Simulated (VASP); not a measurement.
# Ti11Sn13O48 (P1) in VASP: single point with PBEsol

Aim: the single point of Ti11Sn13O48 with PBEsol.

All numbers are computed with VASP 6.6.1; they aren't measurements. Logs are shortened: lines on timing, memory, paths and dates and some standing lists are left out, and cuts for length are marked.

## 1. The cell of the first run

The typed cell holds 72 atoms: a = 9.399 Å, b = 9.407 Å, c = 9.254 Å, α = 90.00°, β = 90.00°, γ = 90.00°.

## 2. Single point, PBEsol

File INCAR:

```
PREC = Accurate ; ENCUT = 520
EDIFF = 1E-6 ; ISMEAR = -1
SIGMA = 0.05 ; LREAL = Auto
LASPH = T ; NELM = 100
ALGO = Normal ; ISIF = 2
LWAVE = F ; LCHARG = T
GGA = PS ; LELF = T
LVHAR = T ; NBANDS = 343
```

File KPOINTS:

```
Automatic mesh
0
Gamma
  1 1 1
  0.5 0.5 0.5
```

File POSCAR:

```
Ti11Sn13O48
1.0
    9.3993814211      0.0000000000      0.0000000000
    0.0000000000      9.4068693771      0.0000000000
    0.0000000000      0.0000000000      9.2535438689
Ti Sn O
11 13 48
Direct
    0.9948350000      0.0041500000      0.0027820000
    0.0025760000      0.9940340000      0.3286490000
    0.0048640000      0.5005910000      0.0041660000
    0.5067850000      0.9942660000      0.3434600000
    0.5089890000      0.0003860000      0.6659640000
    0.2577130000      0.2351970000      0.1658670000
    0.2555620000      0.7589760000      0.4996940000
    0.7564550000      0.2531910000      0.8359770000
    0.7546550000      0.7558980000      0.1783350000
    0.7502540000      0.7459690000      0.5094300000
    0.7552770000      0.7515210000      0.8480330000
    0.9961390000      0.9966140000      0.6651140000
    0.0001010000      0.5028420000      0.3281560000
    0.9975830000      0.5049390000      0.6694200000
    0.5053410000      0.9969630000      0.0002910000
    0.5035880000      0.5002690000      0.9981430000
    0.4992780000      0.5034960000      0.3323620000
    0.5011220000      0.5019850000      0.6653610000
    0.2492030000      0.2460320000      0.4945320000
    0.2491200000      0.2470480000      0.8366150000
    0.2477310000      0.7528610000      0.1692060000
    0.2469460000      0.7539680000      0.8297830000
    0.7520550000      0.2479110000      0.1634880000
    0.7492450000      0.2437300000      0.5012020000
    0.1505990000      0.1463750000      0.0094770000
    0.1485680000      0.1485580000      0.3215010000
    0.1481070000      0.1512500000      0.6656760000
    0.1480080000      0.6506310000      0.9999960000
    0.1546340000      0.6553290000      0.3414770000
    0.1503010000      0.6612150000      0.6551420000
    0.6531510000      0.1543000000      0.9908620000
    0.6476030000      0.1460990000      0.3307030000
    0.6547810000      0.1450730000      0.6752380000
    0.6561300000      0.6618410000      0.9985580000
    0.6589890000      0.6599290000      0.3338490000
    0.6586020000      0.6565990000      0.6636740000
    0.3504870000      0.3393090000      0.0096120000
    0.3418700000      0.3471120000      0.3214640000
    0.3444620000      0.3480130000      0.6653040000
    0.3485030000      0.8485060000      0.9998450000
    0.3523630000      0.8502140000      0.3406480000
    0.3495580000      0.8504660000      0.6556500000
    0.8478400000      0.3504510000      0.9894640000
    0.8464840000      0.3481310000      0.3325080000
    0.8458340000      0.3441240000      0.6746000000
    0.8430780000      0.8531850000      0.0001610000
    0.8508920000      0.8460320000      0.3306420000
    0.8447350000      0.8425690000      0.6648050000
    0.0944760000      0.4010760000      0.1532230000
    0.0927330000      0.4003170000      0.4992760000
    0.0969580000      0.4075150000      0.8422210000
    0.0902430000      0.9047340000      0.1651520000
    0.1019210000      0.9053440000      0.4872950000
    0.0933850000      0.9066910000      0.8419260000
    0.6023760000      0.4048630000      0.1665390000
    0.5955490000      0.3982960000      0.4982160000
    0.6019590000      0.3980090000      0.8309950000
    0.6020160000      0.9013690000      0.1761110000
    0.6006100000      0.9040750000      0.4999210000
    0.5997740000      0.8971740000      0.8230240000
    0.4008000000      0.0936110000      0.1751210000
    0.4114680000      0.0937490000      0.4997090000
    0.4033780000      0.0897880000      0.8234920000
    0.4036210000      0.6018040000      0.1643790000
    0.3995050000      0.6041660000      0.4990140000
    0.3991020000      0.5975640000      0.8325270000
    0.9048530000      0.0919800000      0.1651590000
    0.9043170000      0.0926760000      0.4886080000
    0.9024160000      0.1004110000      0.8427580000
    0.8988090000      0.6037770000      0.1566090000
    0.8945040000      0.6012710000      0.4984250000
    0.9003440000      0.6052900000      0.8407810000
```

Potentials or basis: VASP PAW PBE potentials, release 64 (Ti_sv, Sn_d, O).

Launch:

```console
cat potpaw_PBE.64/Ti_sv/POTCAR potpaw_PBE.64/Sn_d/POTCAR potpaw_PBE.64/O/POTCAR > POTCAR
mpirun -np 1 vasp_std > vasp.out
```

OUTCAR:

```text
PREC = Accurate
   ENCUT = 520
   EDIFF = 1E-6
   ISMEAR = -1
   LREAL = Auto
   LASPH = T
   NELM = 100
   ISIF = 2
   GGA = PS

 ion  position               nearest neighbor table
   1  0.995  0.004  0.003-  67 1.91  69 1.94  54 1.98  52 1.98  25 1.98  46 2.01  12 3.13
   2  0.003  0.994  0.329-  52 1.92  53 1.93  68 1.98  47 1.99  67 2.00  26 2.00  12 3.11
   3  0.005  0.501  0.004-  49 1.87  51 1.94  28 1.95  70 1.98  43 2.05  72 2.05  13 3.00  14 3.10

   4  0.507  0.994  0.343-  59 1.90  62 1.94  32 1.95  41 1.99  58 1.99  61 2.07  15 3.18
   5  0.509  0.000  0.666-  33 1.93  60 1.95  63 1.95  59 1.98  62 1.99  42 2.06  15 3.09
   6  0.258  0.235  0.166-  61 1.89  26 1.95  25 1.95  38 1.95  37 1.95  49 2.19  19 3.04  20 3.05

   7  0.256  0.759  0.500-  42 1.90  41 1.93  30 1.97  65 1.99  29 2.00  53 2.00  22 3.06  21 3.06

   8  0.756  0.253  0.836-  43 1.90  45 1.92  31 1.97  69 1.99  57 1.99  33 2.04  23 3.03  24 3.10
[... 76 lines left out ...]
  71  0.895  0.601  0.498-  10 1.92  14 2.06  13 2.08
  72  0.900  0.605  0.841-  11 1.94   3 2.05  14 2.06

  LATTYP: Found a simple orthorhombic cell.
 ALAT       =     9.2535438689
 B/A-ratio  =     1.0157601838
 C/A-ratio  =     1.0165693825

  Lattice vectors:

 A1 = (   0.0000000000,   0.0000000000,   9.2535438689)
 A2 = (   9.3993814211,   0.0000000000,   0.0000000000)
 A3 = (   0.0000000000,   9.4068693771,   0.0000000000)

Analysis of symmetry for initial positions (statically):
=====================================================================
 Subroutine PRICEL returns:
 Original cell was already a primitive cell.

 Routine SETGRP: Setting up the symmetry group for a
 simple orthorhombic supercell.

 Subroutine GETGRP returns: Found  1 space group operations
 (whereof  1 operations were pure point group operations)
 out of a pool of  8 trial point group operations.

The static configuration has the point symmetry C_1 .

Analysis of symmetry for dynamics (positions and initial velocities):
=====================================================================
 Subroutine PRICEL returns:
 Original cell was already a primitive cell.

 Routine SETGRP: Setting up the symmetry group for a
 simple orthorhombic supercell.

 Subroutine GETGRP returns: Found  1 space group operations
 (whereof  1 operations were pure point group operations)
 out of a pool of  8 trial point group operations.

The dynamic configuration has the point symmetry C_1 .

 Subroutine INISYM returns: Found  1 space group operations
 (whereof  1 operations are pure point group operations),
 and found     1 'primitive' translations

----------------------------------------------------------------------------------------

                                     Primitive cell

  volume of cell :     818.1868

  direct lattice vectors                    reciprocal lattice vectors
     9.399381421  0.000000000  0.000000000     0.106389980  0.000000000  0.000000000
     0.000000000  9.406869377  0.000000000     0.000000000  0.106305292  0.000000000
     0.000000000  0.000000000  9.253543869     0.000000000  0.000000000  0.108066705

  length of vectors
     9.399381421  9.406869377  9.253543869     0.106389980  0.106305292  0.108066705

  position of ions in fractional coordinates (direct lattice)
     0.994835000  0.004150000  0.002782000
     0.002576000  0.994034000  0.328649000
     0.004864000  0.500591000  0.004166000
     0.506785000  0.994266000  0.343460000
     0.508989000  0.000386000  0.665964000
     0.257713000  0.235197000  0.165867000
[... 64 lines left out ...]
     0.894504000  0.601271000  0.498425000
     0.900344000  0.605290000  0.840781000

  ion indices of the primitive-cell ions
   primitive index   ion index
                 1           1
                 2           2
                 3           3
                 4           4
                 5           5
                 6           6
[... 64 lines left out ...]
                71          71
                72          72

----------------------------------------------------------------------------------------

 KPOINTS: Automatic mesh

Automatic generation of k-mesh.
 Grid dimensions read from file:
 generate k-points for:    1    1    1

 Generating k-lattice:

  Cartesian coordinates                     Fractional coordinates (reciprocal lattice)
     0.106389980  0.000000000  0.000000000     1.000000000  0.000000000  0.000000000
     0.000000000  0.106305292  0.000000000     0.000000000  1.000000000  0.000000000
     0.000000000  0.000000000  0.108066705     0.000000000  0.000000000  1.000000000

  Length of vectors
     0.106389980  0.106305292  0.108066705

  Shift w.r.t. Gamma in fractional coordinates (k-lattice)
     0.500000000  0.500000000  0.500000000

 Subroutine IBZKPT returns following result:
 ===========================================

 Found      1 irreducible k-points:

 Following reciprocal coordinates:
            Coordinates               Weight
  0.500000  0.500000  0.500000      1.000000
   k-points           NKPTS =      1   k-points in BZ     NKDIM =      1   number of bands    NBANDS=    343
   number of dos      NEDOS =    301   number of ions     NIONS =     72
   total plane-waves  NPLWV = 343000
   dimension x,y,z NGX =    70 NGY =   70 NGZ =   70
   dimension x,y,z NGXF=   140 NGYF=  140 NGZF=  140
   ions per type =              11  13  48
   NGX,Y,Z   is equivalent  to a cutoff of  12.38, 12.37, 12.58 a.u.
   NGXF,Y,Z  is equivalent  to a cutoff of  24.76, 24.74, 25.15 a.u.
 SYSTEM =  unknown system
   PREC   = accura    normal or accurate (medium, high low for compatibility)
   ISTART =      0    job   : 0-new  1-cont  2-samecut
   ICHARG =      2    charge: 1-file 2-atom 10-const
   ISPIN  =      1    spin polarized calculation?
   LNONCOLLINEAR =      F non collinear calculations
   LSORBIT =      F    spin-orbit coupling
   LASPH  =      T    aspherical Exc in radial PAW
   ENCUT  =  520.0 eV  38.22 Ry    6.18 a.u.  17.48 17.49 17.21*2*pi/ulx,y,z
   NELM   =    100;   NELMIN=  2; NELMDL= -5     # of ELM steps
   EDIFF  = 0.1E-05   stopping-criterion for ELM
   LREAL  =      T    real-space projection
   EDIFFG = 0.1E-04   stopping-criterion for IOM
   NSW    =      0    number of steps for IOM
   IBRION =     -1    ionic relax: 0-MD 1-quasi-New 2-CG
   NFREE  =      0    steps in history (QN), initial steepest desc. (CG)
   ISIF   =      2    stress and relaxation
   ISYM   =      2    0-nonsym 1-usesym 2-fastsym
   POTIM  = 0.5000    time-step for ionic-motion
   TEBEG  =    0.0;   TEEND  =   0.0 temperature during run
   PSTRESS=    0.0 pullay stress
   NELECT =     602.0000    total number of electrons
   NUPDOWN=      -1.0000    fix difference up-down
   EMIN   =  10.00;   EMAX   =-10.00  energy-range for DOS
   EFERMI =   0.00;   METHOD = LEGACY
   ISMEAR =    -1;   SIGMA  =   0.05  broadening in eV -4-tet -1-fermi 0-gaus
   EFERMI_NEDOS =   21; number of points for ismear=-14 and -15
   IALGO  =     38    algorithm
   IMIX   =      4    mixing-type and parameters
     AMIX     =   0.40;   BMIX     =  1.00
     AMIX_MAG =   1.60;   BMIX_MAG =  1.00
  volume/ion in A,a.u.               =      11.36        76.69
  Fermi-wavevector in a.u.,A,eV,Ry     =   1.477938  2.792898 29.719209  2.184300
  Thomas-Fermi vector in A             =   2.592280
   LORBIT       =      0    0 simple, 1 ext, 2 COOP (PROOUT), +10 PAW based schemes
   GGA     = PS    functional components
   LHFCALC =     F    Hartree Fock is set to
   AEXX    =    0.0000 exact exchange contribution
   IVDW    =     0    specifies the selected vdW correction
   LEPSILON=     F    determine dielectric tensor
   LRPA    =     F    only Hartree local field effects (RPA)
 non-spin polarized calculation
  energy-cutoff  :      520.00
  volume of cell :      818.19
 maximum number of plane-waves:     22112
 NGX is ok and might be reduce to    70

 number of electron     601.9999960 magnetization

 Free energy of the ion-electron system (eV)
  ---------------------------------------------------
  ext. energy  EPLUGINS =         0.00000000
  ---------------------------------------------------
  free energy    TOTEN  =      -564.68993744 eV

  energy without entropy =     -564.68993744  energy(sigma->0) =     -564.68993744

 E-fermi :   6.2465     XC(G=0): -11.5421

 val. band max:        5.0149576279   @ k =   0.5000   0.5000   0.5000
 cond. band min:       7.6570780981   @ k =   0.5000   0.5000   0.5000
 fundamental gap:      2.6421204702
 Fermi energy:         6.2465352334

 k-point     1 :       0.5000    0.5000    0.5000
  band No.  band energies     occupation
      1     -51.2927      2.00000
      2     -51.2696      2.00000
      3     -51.2530      2.00000
      4     -51.2507      2.00000
      5     -51.2088      2.00000
      6     -51.1982      2.00000
[... 305 lines left out ...]
    312       8.0890      0.00000
    313       8.1188      0.00000
 [bands above 313 left out]

------------------------ aborting loop because EDIFF is reached ----------------------------------------

  FORCE on cell =-STRESS in cart. coord.  units (eV):
  Direction    XX          YY          ZZ          XY          YZ          ZX
  --------------------------------------------------------------------------------------
  -------------------------------------------------------------------------------------
  Total        2.8173967      2.8877153      4.2363427      0.5223656     -0.3115450      0.1334944
  in kB        5.5170398      5.6547380      8.2956265      1.0228989     -0.6100689      0.2614095
  external PRESSURE =       6.4891348 kB  Pullay stress =       0.0000000 kB

 VOLUME and BASIS-vectors are now :
 -----------------------------------------------------------------------------
  energy-cutoff  :      520.00
  volume of cell :      818.19
      direct lattice vectors                 reciprocal lattice vectors
     9.399381421  0.000000000  0.000000000     0.106389980  0.000000000  0.000000000
     0.000000000  9.406869377  0.000000000     0.000000000  0.106305292  0.000000000
     0.000000000  0.000000000  9.253543869     0.000000000  0.000000000  0.108066705

 POSITION                                       TOTAL-FORCE (eV/Angst)
 -----------------------------------------------------------------------------------
      9.35083      0.03904      0.02574         0.017687     -0.019835     -0.000619
      0.02421      9.35075      3.04117        -0.007379     -0.001496      0.014825
      0.04572      4.70899      0.03855        -0.028211      0.025686     -0.028011
      4.76347      9.35293      3.17822         0.005794     -0.011532     -0.037957
      4.78418      0.00363      6.16253         0.001966     -0.029467      0.001532
      2.42234      2.21247      1.53486        -0.028309      0.035094      0.026740
[... 64 lines left out ...]
      8.40778      5.65608      4.61220        -0.004842      0.004272     -0.019835
      8.46268      5.69388      7.78020         0.002375     -0.004840      0.002949
 -----------------------------------------------------------------------------------
    total drift:                               -0.012158      0.001858     -0.007684

  FREE ENERGIE OF THE ION-ELECTRON SYSTEM (eV)
  ---------------------------------------------------
  free  energy   TOTEN  =      -564.6899374447 eV

  energy  without entropy=     -564.6899374446  energy(sigma->0) =     -564.68993744
```

It took 18 min on 1 thread of Oxide Virtual Turin-like, shared host; peak memory 0.76 GiB.

What came out:

| Item | Value |
| --- | --- |
| Free energy | -564.6899 eV |
| Pressure | 0.6 GPa |
| Largest force | 0.067 eV/Å |
| Band gap on the k mesh | 2.64 eV |

Forces in eV/Å, atoms in the order of the input:
```
Ti   0.018 -0.020 -0.001
Ti  -0.007 -0.001  0.015
Ti  -0.028  0.026 -0.028
Ti   0.006 -0.012 -0.038
Ti   0.002 -0.029  0.002
Ti  -0.028  0.035  0.027
Ti  -0.012 -0.016 -0.027
Ti  -0.023 -0.013 -0.017
Ti  -0.026  0.003 -0.032
Ti   0.004  0.038 -0.054
Ti  -0.009 -0.009 -0.057
Sn  -0.008 -0.004  0.004
Sn  -0.013  0.014  0.013
Sn  -0.015 -0.002 -0.002
Sn   0.003 -0.028  0.024
Sn   0.008  0.007  0.003
Sn  -0.001  0.002  0.019
Sn   0.003 -0.009 -0.001
Sn  -0.007 -0.005 -0.016
Sn  -0.018 -0.011  0.000
Sn   0.010 -0.008 -0.022
Sn   0.023 -0.002  0.006
Sn  -0.018  0.008 -0.019
Sn  -0.004  0.011  0.004
O   -0.018 -0.014 -0.008
O   -0.007 -0.009 -0.002
O   -0.008 -0.011  0.000
O   -0.021 -0.024  0.000
O   -0.008  0.000  0.018
O   -0.012 -0.009 -0.004
O   -0.008 -0.003 -0.016
O   -0.014 -0.010 -0.004
O    0.005  0.003  0.018
O   -0.012 -0.009  0.016
O   -0.013 -0.018  0.023
O   -0.015 -0.008  0.039
O    0.013  0.008  0.006
O    0.002  0.017 -0.008
O    0.019  0.012  0.005
O    0.011  0.009  0.001
O    0.017  0.018 -0.001
O    0.033  0.026  0.018
O    0.028  0.038  0.001
O    0.018  0.018  0.009
O    0.010  0.018 -0.004
O    0.019  0.030  0.020
O    0.033  0.018  0.039
O   -0.002 -0.004  0.029
O    0.028 -0.041  0.013
O    0.018 -0.021  0.016
O    0.013 -0.017  0.001
O    0.010 -0.010 -0.013
O    0.019 -0.005  0.011
O   -0.004  0.005  0.010
O    0.020 -0.019  0.004
O    0.013 -0.020 -0.005
O    0.027 -0.021  0.004
O   -0.001  0.009  0.005
O    0.019 -0.019  0.009
O    0.013 -0.019 -0.024
O    0.010 -0.013  0.003
O   -0.022  0.023  0.008
O   -0.017  0.014  0.007
O   -0.013  0.018 -0.007
O   -0.020  0.019  0.005
O   -0.016  0.017 -0.003
O   -0.005  0.013  0.009
O   -0.006  0.006 -0.015
O   -0.021  0.012 -0.005
O    0.007 -0.001 -0.018
O   -0.005  0.004 -0.020
O    0.002 -0.005  0.003
```

Stress tensor (GPa, compression positive):
```
 0.55  0.10  0.03
 0.10  0.57 -0.06
 0.03 -0.06  0.83
```

Caveat: the k points lie up to 0.68 Å⁻¹ apart; the PAW data sets were made with another functional, which shifts forces and pressure a little; spin-orbit coupling is left out, which moves the levels of the heavy elements; a shifted mesh leaves out Γ, where band edges can lie. A k mesh can miss the band edges.
